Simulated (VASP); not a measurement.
Runs of VASP 6.6.1 on K. The structure is that of space group Pm-3m (No. 221), or close to it. The cells are those of the table. This isn't the form of K at room conditions, which is bcc.

```csv
task,cell,cutoff (eV),gap on the mesh (eV),pressure (GPa)
relaxation of cell and atoms,"relaxed to 10 GPa from a = 4.280 Å, 1 atom",600,none,9.9
single point,"a = 3.489 Å, 1 atom",520,none,5.0
relaxation of cell and atoms,"relaxed to 20 GPa from a = 4.280 Å, 1 atom",600,none,20.0
single point,"a = 3.234 Å, 1 atom",520,none,(a)
single point,"a = 4.231 Å, 1 atom",520,none,0.0
```

Alike in all rows: level PBEsol; potentials or basis VASP PAW PBE potentials, release 64 (K_sv); no spin polarisation; k mesh 10 × 10 × 10; smearing methfessel-paxton 0.05 eV.

Problem. Estimate the missing entries.

Solution. (a) 10.0.

Caveats: the PAW data sets were made with another functional, which shifts forces and pressure a little; the cell is relaxed towards a set pressure, so the run minimises the enthalpy, not the energy (at least some runs); the cell stands under pressure (at least some runs).

A gap of «none» marks levels without a gap at the run's occupations.

Wall time of the runs: PBEsol single point (3 runs), 5.3 to 19 s each; PBEsol cell relaxation (2 runs), 1.9 to 2.7 min each. They ran on one MPI rank of various AMD EPYC and Intel Xeon processors. Launch command: `mpirun -np 1 vasp_std > vasp.out`. Each time covers all that its run computed. The hosts were shared with other jobs, which can slow a run.
